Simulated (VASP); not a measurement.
# MgSn2N2 (P-4m2) in VASP: notebook, part 2 of 2

VASP 6.6.1.

## 3. Single point, PBE

INCAR

```
SYSTEM = MgSn2N2
  PREC = Accurate
  ENCUT = 520
  EDIFF = 1E-6
  ISMEAR = -1
  SIGMA = 0.05
  LREAL = .FALSE.
  LASPH = .TRUE.
  NELM = 100
  ALGO = Normal
  ISIF = 2
  LWAVE = .FALSE.
  LCHARG = .FALSE.
  GGA = PE
  NBANDS = 28
```

KPOINTS

```
Automatic mesh
0
G
  8 8 4
  0 0 0
```

POSCAR

```
MgSn2N2
1.0
    3.3854726948      0.0000000000      0.0000000000
    0.0000000000      3.3854726948      0.0000000000
    0.0000000000      0.0000000000      7.9895157362
Sn Mg N
2 1 2
Direct
    0.0000000000      0.0000000000      0.3115431782
    0.0000000000      0.0000000000      0.6884568218
    0.5000000000      0.5000000000      0.0000000000
    0.5000000000      0.0000000000      0.8462973159
    0.0000000000      0.5000000000      0.1537026841
```

Potentials or basis: VASP PAW PBE potentials, release 64 (Sn_d, Mg, N).

Run with:

```
cat potpaw_PBE.64/Sn_d/POTCAR potpaw_PBE.64/Mg/POTCAR potpaw_PBE.64/N/POTCAR > POTCAR
mpirun -np 1 vasp_std > vasp.out
```

It took 69 s on 1 thread of AMD EPYC 9R45 (Zen 5), shared host; peak memory 0.24 GiB.

The run converged. Its results:

```
Free energy            : -26.0921 eV
Pressure               : -0.2 GPa
Largest force          : 0.019 eV/Å
Band gap on the k mesh : zero (bands 20 and 21 overlap by 1.54 eV)
```

Forces in eV/Å, atoms in the order of the input:
```
Sn   0.000  0.000 -0.007
Sn   0.000  0.000  0.007
Mg   0.000  0.000  0.000
N    0.000  0.000  0.019
N    0.000  0.000 -0.019
```

Levels at points of the mesh, in eV from the Fermi level:
| k point | band 16 | band 17 | band 18 | band 19 | band 20 | band 21 | band 22 | band 23 | band 24 | band 25 |
| --- | --- | --- | --- | --- | --- | --- | --- | --- | --- | --- |
| (0.00, 0.00, 0.00) | -2.50 | -2.50 | -1.77 | -1.77 | 0.20 | 0.78 | 3.10 | 5.45 | 5.45 | 6.83 |
| (0.50, 0.00, 0.00) | -3.91 | -2.17 | -2.14 | -1.28 | -0.19 | -0.15 | 2.52 | 4.30 | 5.94 | 6.28 |
| (0.50, 0.50, 0.00) | -3.38 | -3.38 | -2.79 | -2.72 | -1.34 | -1.34 | 1.72 | 4.20 | 4.20 | 4.20 |
| (0.00, 0.00, 0.50) | -2.48 | -1.82 | -1.81 | -1.81 | -1.71 | 1.62 | 3.76 | 5.54 | 5.54 | 7.14 |
| (0.50, 0.00, 0.50) | -3.48 | -3.14 | -2.14 | -1.28 | -0.70 | 0.80 | 2.77 | 3.76 | 5.82 | 6.25 |
| (0.50, 0.50, 0.50) | -3.47 | -3.47 | -2.74 | -2.36 | -1.07 | -1.07 | 1.04 | 3.18 | 3.18 | 4.35 |

Caveat: spin-orbit coupling is left out, which moves the levels of the heavy elements.

## 4. Single point, PBE

This run uses another cell than the first one, of 18.34 Å³/atom.

INCAR

```
ALGO = Normal ; EDIFF = 1E-7
ENCUT = 520 ; GGA = PE
ISIF = 2 ; ISMEAR = -1
LASPH = T ; LCHARG = F
LREAL = F ; LWAVE = F
NBANDS = 28 ; NELM = 100
PREC = Accurate ; SIGMA = 0.05
```

KPOINTS

```
k-points
0
Gamma
  8 8 4
```

POSCAR

```
MgSn2N2
1.0
    3.3871387745      0.0000000000      0.0000000000
    0.0000000000      3.3871387745      0.0000000000
    0.0000000000      0.0000000000      7.9928336261
Sn Mg N
2 1 2
Direct
    0.0000000000      0.0000000000      0.3114735785
    0.0000000000      0.0000000000      0.6885264215
    0.5000000000      0.5000000000      0.0000000000
    0.5000000000      0.0000000000      0.8464027624
    0.0000000000      0.5000000000      0.1535972376
```

Run with:

```
cat potpaw_PBE.64/Sn_d/POTCAR potpaw_PBE.64/Mg/POTCAR potpaw_PBE.64/N/POTCAR > POTCAR
mpirun -np 1 vasp_std > vasp.out
```

Wall time 65 s (1 thread of AMD EPYC 9R45 (Zen 5), shared host); peak memory 0.24 GiB.

Results (log left out):

```
Free energy            : -26.0920 eV
Pressure               : -0.3 GPa
Largest force          : 0.021 eV/Å
Band gap on the k mesh : zero (bands 20 and 21 overlap by 1.53 eV)
```

Forces on the atoms (eV/Å):
```
Sn   0.000  0.000 -0.021
Sn   0.000  0.000  0.021
Mg   0.000  0.000  0.000
N    0.000  0.000  0.008
N    0.000  0.000 -0.008
```

Levels at points of the mesh, in eV from the Fermi level:
```tsv
k point	band 18	band 19	band 20	band 21	band 22	band 23
(0.00, 0.00, 0.00)	-1.77	-1.77	0.20	0.77	3.10	5.44
(0.50, 0.00, 0.00)	-2.13	-1.27	-0.19	-0.16	2.52	4.29
(0.50, 0.50, 0.00)	-2.79	-2.71	-1.34	-1.34	1.71	4.20
(0.00, 0.00, 0.50)	-1.80	-1.80	-1.71	1.62	3.76	5.54
(0.50, 0.00, 0.50)	-2.13	-1.27	-0.69	0.79	2.77	3.76
(0.50, 0.50, 0.50)	-2.73	-2.35	-1.06	-1.06	1.03	3.18
```

Caveat: spin-orbit coupling is left out, which moves the levels of the heavy elements.

## 5. Single point, PBE

This run uses another cell than the first one, of 18.33 Å³/atom.

INCAR

```
PREC = Accurate
ENCUT = 520
EDIFF = 1E-7
ISMEAR = -1
SIGMA = 0.05
LREAL = F
LASPH = T
NELM = 100
ALGO = Normal
ISIF = 2
LWAVE = F
LCHARG = F
GGA = PE
NBANDS = 28
```

KPOINTS

```
regular mesh
0
Gamma
  8 8 4
```

POSCAR

```
MgSn2N2
1.0
    3.3858171094      0.0000000000      0.0000000000
    0.0000000000      3.3858171094      0.0000000000
    0.0000000000      0.0000000000      7.9955925090
Sn Mg N
2 1 2
Direct
    0.0000000000      0.0000000000      0.3113034731
    0.0000000000      0.0000000000      0.6886965269
    0.5000000000      0.5000000000      0.0000000000
    0.5000000000      0.0000000000      0.8464285380
    0.0000000000      0.5000000000      0.1535714620
```

Run with:

```
cat potpaw_PBE.64/Sn_d/POTCAR potpaw_PBE.64/Mg/POTCAR potpaw_PBE.64/N/POTCAR > POTCAR
mpirun -np 1 vasp_std > vasp.out
```

Run time: 69 s. Hardware: 1 thread of AMD EPYC 9R45 (Zen 5), shared host; peak memory 0.24 GiB.

Results (log left out):

```
Free energy            : -26.0921 eV
Pressure               : -0.2 GPa
Largest force          : 0.019 eV/Å
Band gap on the k mesh : zero (bands 20 and 21 overlap by 1.53 eV)
```

Forces on the atoms (eV/Å):
```
Sn   0.000  0.000 -0.001
Sn   0.000  0.000  0.001
Mg   0.000  0.000  0.000
N    0.000  0.000  0.019
N    0.000  0.000 -0.019
```

Levels at points of the mesh, in eV from the Fermi level:
```tsv
k point	band 17	band 18	band 19	band 20	band 21	band 22	band 23	band 24
(0.00, 0.00, 0.00)	-2.50	-1.77	-1.77	0.20	0.78	3.09	5.46	5.46
(0.50, 0.00, 0.00)	-2.17	-2.13	-1.27	-0.19	-0.16	2.52	4.30	5.95
(0.50, 0.50, 0.00)	-3.38	-2.78	-2.71	-1.33	-1.33	1.70	4.21	4.21
(0.00, 0.00, 0.50)	-1.81	-1.80	-1.80	-1.71	1.62	3.75	5.55	5.55
(0.50, 0.00, 0.50)	-3.13	-2.13	-1.27	-0.69	0.79	2.77	3.76	5.83
(0.50, 0.50, 0.50)	-3.47	-2.73	-2.34	-1.06	-1.06	1.03	3.19	3.19
```

Caveat: spin-orbit coupling is left out, which moves the levels of the heavy elements.

## 6. Relaxation of cell and atoms, PBE

This run uses another cell than the first one, of 18.49 Å³/atom.

INCAR

```
PREC = Accurate ; ENCUT = 600
EDIFF = 1E-6 ; ISMEAR = -1
SIGMA = 0.05 ; LREAL = F
LASPH = T ; NELM = 60
ALGO = Normal ; ISIF = 3
LWAVE = F ; LCHARG = F
GGA = PE ; IBRION = 2
NSW = 60 ; EDIFFG = -0.01
```

KPOINTS is that of step 5.

POSCAR

```
MgSn2N2
1.0
    3.3605490000      0.0000000000      0.0000000000
    0.0000000000      3.3605490000      0.0000000000
    0.0000000000      0.0000000000      8.1883940000
Sn Mg N
2 1 2
Direct
    0.0000000000      0.0000000000      0.3078630000
    0.0000000000      0.0000000000      0.6921370000
    0.5000000000      0.5000000000      0.0000000000
    0.5000000000      0.0000000000      0.8473020000
    0.0000000000      0.5000000000      0.1526980000
```

Potentials or basis: VASP PAW PBE potentials, release 64 (Sn_d, Mg, N).

Run with:

```
cat potpaw_PBE.64/Sn_d/POTCAR potpaw_PBE.64/Mg/POTCAR potpaw_PBE.64/N/POTCAR > POTCAR
mpirun -np 1 vasp_std > vasp.out
```

Run time: 7 min. Hardware: 1 thread of AMD EPYC 9R45 (Zen 5), shared host; peak memory 0.29 GiB.

The run converged. Its results:

```
Free energy                           : -26.0960 eV
Relaxed volume                        : 18.25 Å³/atom
Relaxed cell                          : a = 3.384 Å, b = 3.384 Å, c = 7.971 Å, α = 90.00°, β = 90.00°, γ = 90.00°
Space group after relaxing (to 0.1 Å) : P-4m2 (No. 115)
Energy gained by relaxing             : 1.9 meV/atom
Ionic steps                           : 16
Pressure after relaxing               : 0.0 GPa
Largest force after relaxing          : 0.010 eV/Å
Band gap on the k mesh                : zero (bands 20 and 21 overlap by 1.56 eV)
```

Forces in eV/Å, atoms in the order of the input:
```
Sn   0.000  0.000 -0.004
Sn   0.000  0.000  0.004
Mg   0.000  0.000  0.000
N    0.000  0.000 -0.010
N    0.000  0.000  0.010
```

The path:
```csv
step,energy change (eV),largest force (eV/Å),pressure (GPa),volume (Å³)
1,0.0000,0.1521,0.03,92.47
2,-0.0028,0.0297,-0.28,92.52
3,-0.0029,0.0606,-0.35,92.54
4,-0.0050,0.0730,-0.05,92.12
5,-0.0056,0.0881,0.27,91.70
6,-0.0071,0.0620,0.12,91.83
7,-0.0076,0.0637,-0.11,91.97
8,-0.0083,0.0511,-0.11,91.82
9,-0.0093,0.0162,-0.09,91.48
10,-0.0094,0.0064,-0.06,91.33
11,-0.0094,0.0082,-0.07,91.36
12,-0.0096,0.0237,0.14,91.15
13,-0.0096,0.0196,0.10,91.19
14,-0.0096,0.0206,-0.04,91.31
15,-0.0097,0.0113,-0.01,91.27
16,-0.0097,0.0097,-0.01,91.27
```

Final structure:
```
CELL_PARAMETERS angstrom
3.38372 0.00000 0.00000
0.00000 3.38372 0.00000
0.00000 0.00000 7.97111
ATOMIC_POSITIONS crystal
Sn 0.00000 0.00000 0.31165
Sn 0.00000 0.00000 0.68835
Mg 0.50000 0.50000 0.00000
N 0.50000 0.00000 0.84656
N 0.00000 0.50000 0.15344
```

Levels at points of the mesh, in eV from the Fermi level:
| k point | band 18 | band 19 | band 20 | band 21 | band 22 | band 23 |
| --- | --- | --- | --- | --- | --- | --- |
| (0.00, 0.00, 0.00) | -1.78 | -1.78 | 0.20 | 0.78 | 3.10 | 5.44 |
| (0.50, 0.00, 0.00) | -2.15 | -1.29 | -0.20 | -0.14 | 2.52 | 4.31 |
| (0.50, 0.50, 0.00) | -2.82 | -2.73 | -1.35 | -1.35 | 1.74 | 4.20 |
| (0.00, 0.00, 0.50) | -1.82 | -1.82 | -1.71 | 1.63 | 3.78 | 5.53 |
| (0.50, 0.00, 0.50) | -2.15 | -1.29 | -0.71 | 0.81 | 2.77 | 3.77 |
| (0.50, 0.50, 0.50) | -2.75 | -2.37 | -1.08 | -1.08 | 1.05 | 3.18 |

Caveat: spin-orbit coupling is left out, which moves the levels of the heavy elements.

## 7. The runs side by side

```csv
task,cell,cutoff (eV),gap on the mesh (eV),pressure (GPa),largest force (eV/Å)
single point,"a = 3.385, b = 3.385, c = 7.979 Å, 5 atoms, atomic positions A",520,none,-0.2,0.02
single point,"a = 3.385, b = 3.385, c = 7.990 Å, 5 atoms, atomic positions B",520,none,-0.2,0.02
single point,"a = 3.387, b = 3.387, c = 7.993 Å, 5 atoms, atomic positions C",520,none,-0.3,0.02
single point,"a = 3.386, b = 3.386, c = 7.996 Å, 5 atoms, atomic positions D",520,none,-0.2,0.02
relaxation of cell and atoms,"relaxed from a = 3.361, b = 3.361, c = 8.188 Å, 5 atoms, atomic positions E",600,none,0.0,0.01
```

Alike in all rows: level PBE; potentials or basis VASP PAW PBE potentials, release 64 (Sn_d, Mg, N); no spin polarisation; k mesh 8 × 8 × 4; smearing fermi-dirac 0.05 eV.

Caveats: spin-orbit coupling is left out, which moves the levels of the heavy elements.

Absolute energies hang on the potentials; compare differences alone.
